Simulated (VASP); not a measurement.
# HfS2 in VASP: single point with PBE+D3(BJ)

Aim: the single point of HfS2 with PBE+D3(BJ).

All numbers are computed with VASP 6.6.1; they aren't measurements. Logs are shortened: lines on timing, memory, paths and dates and some standing lists are left out, and cuts for length are marked.

### Step 1. The cell of the first run

The cell holds a slab with vacuum, 3 atoms: a = 3.507 Å, b = 3.507 Å, c = 25.506 Å, α = 90.00°, β = 90.00°, γ = 120.00°.

### Step 2. Single point, PBE+D3(BJ)

File INCAR:

```
SYSTEM = HfS2
PREC     = Accurate       ! precision mode
ENCUT    = 400            ! plane-wave cutoff, eV
EDIFF    = 1E-6           ! SCF threshold, eV
ISMEAR   = 0              ! smearing method
SIGMA    = 0.04           ! smearing width, eV
LREAL    = .FALSE.        ! projectors in reciprocal space
LASPH    = .TRUE.         ! aspherical terms in the spheres
NELM     = 120            ! most SCF steps
ALGO     = Normal         ! electronic algorithm
ISIF     = 2              ! what is computed and relaxed
LWAVE    = .FALSE.        ! write WAVECAR
LCHARG   = .FALSE.        ! write CHGCAR
LDIPOL   = .TRUE.       
IDIPOL   = 3            
DIPOL    = 0.5 0.5 0.666
GGA      = PE             ! functional
IVDW     = 12             ! dispersion correction
NBANDS   = 18             ! bands
GGA_COMPAT= .FALSE.      
NELMDL   = -8
```

File KPOINTS:

```
Automatic mesh
0
G
  12 12 1
  0 0 0
```

File POSCAR:

```
HfS2
1.0
    3.5065460140      0.0000000000      0.0000000000
   -1.7532730070      3.0367579276      0.0000000000
    0.0000000000      0.0000000000     25.5061921965
S Hf
2 1
Direct
    0.3333333333      0.6666666667      0.6066599662
    0.6666666667      0.3333333333      0.7255180958
    1.0000000000      0.0000000000      0.6672108842
```

Potentials or basis: VASP PAW PBE potentials, release 64 (S, Hf_pv).

The run is started by

```bash
> cat potpaw_PBE.64/S/POTCAR potpaw_PBE.64/Hf_pv/POTCAR > POTCAR
> mpirun -np 1 vasp_std > vasp.out
```

OUTCAR:

```text
SYSTEM = HfS2
   PREC = Accurate
   ENCUT = 400
   EDIFF = 1E-6
   ISMEAR = 0
   LREAL = .FALSE.
   LASPH = .TRUE.
   NELM = 120
   ISIF = 2
   GGA = PE
   IVDW = 12
   NELMDL = -8
 IVDW          = 12

 ion  position               nearest neighbor table
   1  0.333  0.667  0.607-   3 2.55   3 2.55   3 2.55
   2  0.667  0.333  0.726-   3 2.51   3 2.51   3 2.51
   3  0.000  0.000  0.667-   2 2.51   2 2.51   2 2.51   1 2.55   1 2.55   1 2.55

  LATTYP: Found a hexagonal cell.
 ALAT       =     3.5065460140
 C/A-ratio  =     7.2738792232

  Lattice vectors:

 A1 = (   3.5065460140,   0.0000000000,   0.0000000000)
 A2 = (  -1.7532730070,   3.0367579276,   0.0000000000)
 A3 = (   0.0000000000,   0.0000000000,  25.5061921965)

Analysis of symmetry for initial positions (statically):
=====================================================================
 Subroutine PRICEL returns:
 Original cell was already a primitive cell.

 Routine SETGRP: Setting up the symmetry group for a
 hexagonal supercell.

 Subroutine GETGRP returns: Found  6 space group operations
 (whereof  6 operations were pure point group operations)
 out of a pool of 24 trial point group operations.

The static configuration has the point symmetry C_3v.

Analysis of symmetry for dynamics (positions and initial velocities):
=====================================================================
 Subroutine PRICEL returns:
 Original cell was already a primitive cell.

 Routine SETGRP: Setting up the symmetry group for a
 hexagonal supercell.

 Subroutine GETGRP returns: Found  6 space group operations
 (whereof  6 operations were pure point group operations)
 out of a pool of 24 trial point group operations.

The dynamic configuration has the point symmetry C_3v.

 Subroutine INISYM returns: Found  6 space group operations
 (whereof  6 operations are pure point group operations),
 and found     1 'primitive' translations

----------------------------------------------------------------------------------------

                                     Primitive cell

  volume of cell :     271.6035

  direct lattice vectors                    reciprocal lattice vectors
     3.506546014  0.000000000  0.000000000     0.285180915  0.164649278  0.000000000
    -1.753273007  3.036757928  0.000000000     0.000000000  0.329298556  0.000000000
     0.000000000  0.000000000 25.506192196     0.000000000  0.000000000  0.039206166

  length of vectors
     3.506546014  3.506546014 25.506192196     0.329298556  0.329298556  0.039206166

  position of ions in fractional coordinates (direct lattice)
     0.333333333  0.666666667  0.606659966
     0.666666667  0.333333333  0.725518096
     0.000000000  0.000000000  0.667210884

  ion indices of the primitive-cell ions
   primitive index   ion index
                 1           1
                 2           2
                 3           3

----------------------------------------------------------------------------------------

 KPOINTS: Automatic mesh

Automatic generation of k-mesh.
 Grid dimensions read from file:
 generate k-points for:   12   12    1

 Generating k-lattice:

  Cartesian coordinates                     Fractional coordinates (reciprocal lattice)
     0.023765076  0.013720773  0.000000000     0.083333333 -0.000000000  0.000000000
     0.000000000  0.027441546  0.000000000     0.000000000  0.083333333  0.000000000
     0.000000000  0.000000000  0.039206166     0.000000000  0.000000000  1.000000000

  Length of vectors
     0.027441546  0.027441546  0.039206166

  Shift w.r.t. Gamma in fractional coordinates (k-lattice)
     0.000000000  0.000000000  0.000000000

 Subroutine IBZKPT returns following result:
 ===========================================

 Found     19 irreducible k-points:

 Following reciprocal coordinates:
            Coordinates               Weight
  0.000000  0.000000  0.000000      1.000000
  0.083333 -0.000000  0.000000      6.000000
  0.166667 -0.000000  0.000000      6.000000
  0.250000 -0.000000  0.000000      6.000000
  0.333333 -0.000000  0.000000      6.000000
  0.416667 -0.000000  0.000000      6.000000
[... 11 lines left out ...]
  0.333333  0.250000  0.000000     12.000000
  0.333333  0.333333  0.000000      2.000000
   k-points           NKPTS =     19   k-points in BZ     NKDIM =     19   number of bands    NBANDS=     18
   number of dos      NEDOS =    301   number of ions     NIONS =      3
   total plane-waves  NPLWV =  96768
   dimension x,y,z NGX =    24 NGY =   24 NGZ =  168
   dimension x,y,z NGXF=    48 NGYF=   48 NGZF=  336
   ions per type =               2   1
   NGX,Y,Z   is equivalent  to a cutoff of  11.38, 11.38, 10.95 a.u.
   NGXF,Y,Z  is equivalent  to a cutoff of  22.76, 22.76, 21.90 a.u.
 SYSTEM =  HfS2
   PREC   = accura    normal or accurate (medium, high low for compatibility)
   ISTART =      0    job   : 0-new  1-cont  2-samecut
   ICHARG =      2    charge: 1-file 2-atom 10-const
   ISPIN  =      1    spin polarized calculation?
   LNONCOLLINEAR =      F non collinear calculations
   LSORBIT =      F    spin-orbit coupling
   LASPH  =      T    aspherical Exc in radial PAW
   ENCUT  =  400.0 eV  29.40 Ry    5.42 a.u.   5.72  5.72 41.59*2*pi/ulx,y,z
   NELM   =    120;   NELMIN=  2; NELMDL= -8     # of ELM steps
   EDIFF  = 0.1E-05   stopping-criterion for ELM
   LREAL  =      F    real-space projection
   EDIFFG = 0.1E-04   stopping-criterion for IOM
   NSW    =      0    number of steps for IOM
   IBRION =     -1    ionic relax: 0-MD 1-quasi-New 2-CG
   NFREE  =      0    steps in history (QN), initial steepest desc. (CG)
   ISIF   =      2    stress and relaxation
   ISYM   =      2    0-nonsym 1-usesym 2-fastsym
   POTIM  = 0.5000    time-step for ionic-motion
   TEBEG  =    0.0;   TEEND  =   0.0 temperature during run
   PSTRESS=    0.0 pullay stress
   NELECT =      22.0000    total number of electrons
   NUPDOWN=      -1.0000    fix difference up-down
   EMIN   =  10.00;   EMAX   =-10.00  energy-range for DOS
   EFERMI =   0.00;   METHOD = LEGACY
   ISMEAR =     0;   SIGMA  =   0.04  broadening in eV -4-tet -1-fermi 0-gaus
   EFERMI_NEDOS =   21; number of points for ismear=-14 and -15
   IALGO  =     38    algorithm
   IMIX   =      4    mixing-type and parameters
     AMIX     =   0.40;   BMIX     =  1.00
     AMIX_MAG =   1.60;   BMIX_MAG =  1.00
  volume/ion in A,a.u.               =      90.53       610.96
  Fermi-wavevector in a.u.,A,eV,Ry     =   0.708333  1.338555  6.826522  0.501735
  Thomas-Fermi vector in A             =   1.794620
   LORBIT       =      0    0 simple, 1 ext, 2 COOP (PROOUT), +10 PAW based schemes
   GGA     = PE    functional components
   LHFCALC =     F    Hartree Fock is set to
   AEXX    =    0.0000 exact exchange contribution
   IVDW    =    12    specifies the selected vdW correction
   LEPSILON=     F    determine dielectric tensor
   LRPA    =     F    only Hartree local field effects (RPA)
 non-spin polarized calculation
 Gauss-broadening in eV      SIGMA  =   0.04
  energy-cutoff  :      400.00
  volume of cell :      271.60
 maximum number of plane-waves:      4964
 NGX is ok and might be reduce to    24
   NGX = 11   NGY = 11   NGZ = 83

 number of electron      21.9999998 magnetization

 dipolmoment           0.000000      0.000000     -0.011220 electrons x Angstroem

 Free energy of the ion-electron system (eV)
  ---------------------------------------------------
  ext. energy  EPLUGINS =         0.00000000
  ---------------------------------------------------
  free energy    TOTEN  =       -22.80622933 eV

  energy without entropy =      -22.80622933  energy(sigma->0) =      -22.80622933

 E-fermi :  -3.5495     XC(G=0):  -2.7202

 val. band max:       -3.7266083166   @ k =   0.0000   0.0000   0.0000
 cond. band min:      -2.9721657642   @ k =   0.5000  -0.0000   0.0000
 fundamental gap:      0.7544425523
 Fermi energy:        -3.5495287466

 k-point     1 :       0.0000    0.0000    0.0000
  band No.  band energies     occupation
      1     -34.4203      2.00000
      2     -34.2943      2.00000
      3     -34.2943      2.00000
      4     -16.9585      2.00000
      5     -15.5846      2.00000
      6      -8.3624      2.00000
[... 10 lines left out ...]
     17       1.7384      0.00000
     18       1.9612      0.00000

 k-point     2 :       0.0833   -0.0000    0.0000
  band No.  band energies     occupation
      1     -34.4167      2.00000
      2     -34.3129      2.00000
      3     -34.2985      2.00000
      4     -16.8694      2.00000
      5     -15.5806      2.00000
      6      -8.2568      2.00000
[... 10 lines left out ...]
     17       1.7436      0.00000
     18       2.1362      0.00000

 k-point     3 :       0.1667   -0.0000    0.0000
  band No.  band energies     occupation
      1     -34.4067      2.00000
      2     -34.3632      2.00000
      3     -34.3098      2.00000
      4     -16.6193      2.00000
      5     -15.5678      2.00000
      6      -7.9674      2.00000
[... 10 lines left out ...]
     17       2.2767      0.00000
     18       2.5704      0.00000

 k-point     4 :       0.2500   -0.0000    0.0000
  band No.  band energies     occupation
      1     -34.4318      2.00000
      2     -34.3922      2.00000
      3     -34.3253      2.00000
      4     -16.2654      2.00000
      5     -15.5371      2.00000
      6      -7.7006      2.00000
[... 10 lines left out ...]
     17       2.8897      0.00000
     18       3.1632      0.00000

 k-point     5 :       0.3333   -0.0000    0.0000
  band No.  band energies     occupation
      1     -34.4985      2.00000
      2     -34.3785      2.00000
      3     -34.3406      2.00000
      4     -15.9346      2.00000
      5     -15.4415      2.00000
      6      -8.0671      2.00000
[... 10 lines left out ...]
     17       3.0416      0.00000
     18       3.5797      0.00000

 k-point     6 :       0.4167   -0.0000    0.0000
  band No.  band energies     occupation
      1     -34.5468      2.00000
      2     -34.3683      2.00000
      3     -34.3519      2.00000
      4     -15.7846      2.00000
      5     -15.2397      2.00000
      6      -8.6458      2.00000
[... 202 lines left out ...]
 k-point    16 :       0.4167    0.1667    0.0000
  band No.  band energies     occupation
      1     -34.5411      2.00000
      2     -34.3992      2.00000
      3     -34.3615      2.00000
      4     -15.6168      2.00000
      5     -15.1695      2.00000
      6      -8.5311      2.00000
[... 10 lines left out ...]
     17       3.5405      0.00000
     18       3.9915      0.00000

 k-point    17 :       0.2500    0.2500    0.0000
  band No.  band energies     occupation
      1     -34.5129      2.00000
      2     -34.4091      2.00000
      3     -34.3646      2.00000
      4     -15.5735      2.00000
      5     -15.3415      2.00000
      6      -8.0357      2.00000
[... 10 lines left out ...]
     17       3.9570      0.00000
     18       4.3183      0.00000

 k-point    18 :       0.3333    0.2500    0.0000
  band No.  band energies     occupation
      1     -34.5150      2.00000
      2     -34.4368      2.00000
      3     -34.3598      2.00000
      4     -15.5077      2.00000
      5     -15.2231      2.00000
      6      -8.1224      2.00000
[... 10 lines left out ...]
     17       3.9642      0.00000
     18       4.5333      0.00000

 k-point    19 :       0.3333    0.3333    0.0000
  band No.  band energies     occupation
      1     -34.4835      2.00000
      2     -34.4795      2.00000
      3     -34.3580      2.00000
      4     -15.4499      2.00000
      5     -15.2162      2.00000
      6      -7.7333      2.00000
[... 10 lines left out ...]
     17       3.9554      0.00000
     18       5.4075      0.00000

------------------------ aborting loop because EDIFF is reached ----------------------------------------

 vacuum level on the upper side and lower side of the slab       (xc-potential included)        -0.101         0.085

 Edisp (eV)   -0.72491

 E8    (eV) :    -0.3330

  FORCE on cell =-STRESS in cart. coord.  units (eV):
  Direction    XX          YY          ZZ          XY          YZ          ZX
  --------------------------------------------------------------------------------------
  -------------------------------------------------------------------------------------
  Total       1.83012     1.83012    -0.68814     0.00000     0.00000     0.00000
  in kB      10.79581    10.79581    -4.05932     0.00000     0.00000     0.00000
  external pressure =        5.84 kB  Pullay stress =        0.00 kB

 VOLUME and BASIS-vectors are now :
 -----------------------------------------------------------------------------
  energy-cutoff  :      400.00
  volume of cell :      271.60
      direct lattice vectors                 reciprocal lattice vectors
     3.506546014  0.000000000  0.000000000     0.285180915  0.164649278  0.000000000
    -1.753273007  3.036757928  0.000000000     0.000000000  0.329298556  0.000000000
     0.000000000  0.000000000 25.506192196     0.000000000  0.000000000  0.039206166

 POSITION                                       TOTAL-FORCE (eV/Angst)
 -----------------------------------------------------------------------------------
     -0.00000      2.02451     15.47359        -0.000000     -0.000000      0.498979
      1.75327      1.01225     18.50520         0.000000      0.000000      0.073985
      0.00000      0.00000     17.01801        -0.000000     -0.000000     -0.572964
 -----------------------------------------------------------------------------------
    total drift:                               -0.000000      0.000000      0.000486

  FREE ENERGIE OF THE ION-ELECTRON SYSTEM (eV)
  ---------------------------------------------------
  free  energy   TOTEN  =       -23.5311378038 eV

  energy  without entropy=      -23.5311378038  energy(sigma->0) =      -23.53113780

 vacuum level on the upper side and lower side of the slab         2.206         2.397
```

It took 48 s on 1 thread of Intel Xeon 6975P-C (Granite Rapids), shared host; peak memory 0.3 GiB.

Results:

| Property | Result |
| --- | --- |
| Free energy | -23.5311 eV |
| Largest force | 0.573 eV/Å |
| Band gap on the k mesh | 0.75 eV (least direct gap 1.80 eV) |
| Dispersion energy per atom | -0.242 eV |

Forces in eV/Å, atoms in the order of the input:
```
S    0.000  0.000  0.499
S    0.000  0.000  0.074
Hf   0.000  0.000 -0.573
```

Caveat: spin-orbit coupling is left out, which moves the levels of the heavy elements.
